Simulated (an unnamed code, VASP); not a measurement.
# NaCl: VASP beside the unnamed code

```
CELL_PARAMETERS angstrom
3.50219 0.00000 0.00000
0.00000 3.50219 0.00000
0.00000 0.00000 3.50219
ATOMIC_POSITIONS crystal
Cl 0.50000 0.50000 0.50000
Na 0.00000 0.00000 0.00000
```

Alike in both runs: task relaxation of cell and atoms; functional RPBE; dispersion D3(BJ); k mesh 8 × 8 × 8; occupations fermi-dirac, width 0.05 eV; no spin polarisation.

```csv
,VASP,unnamed code
version,VASP 6.6.1,unnamed code
potentials or method,"VASP PAW PBE potentials, release 64 (Cl, Na_pv)",unnamed-code PAW
plane-wave cutoff (eV),600,420
valence electrons in the cell,14,16
```

VASP gave:

| Item | Value |
| --- | --- |
| gap on the k mesh at the Fermi level, each at its own relaxed structure (eV) | 5.51 |
| relaxed volume (Å³/atom) | 16.10 |
| relaxed cell length with the largest relative difference (Å) | 3.181 |

**Question.** Which values does the unnamed code return?

**Answer.** gap on the k mesh at the Fermi level, each at its own relaxed structure (eV): 5.51; relaxed volume (Å³/atom): 16.08; relaxed cell length with the largest relative difference (Å): 3.180.

VASP's potentials were made for PBE, not for RPBE. VASP's potentials hold 14 valence electrons a cell and the unnamed code's 16, so a difference there can come from the potentials and not from the codes.

Noted on VASP's run: the volume moved by over 15 %. Noted on the unnamed code's run: the volume moved by over 15 %; the plane-wave basis is chosen anew once the cell has moved, so the energies of steps on either side of that aren't comparable.

Cost of the runs:

- unnamed code: 4.5 s of wall time on 2 threads of an Intel Xeon at 2.7 GHz, started by `dft run input.yaml --threads 2 --pin off --max-ram 5632MiB --backend cpu --events-out ev --progress --plain --runs-dir out`.

Each time is that of a single run on a host shared with other jobs, which can slow it. The unnamed code's time covers its whole relaxation, of 6 steps. The unnamed code was a development build. These times show the scale of the cost.
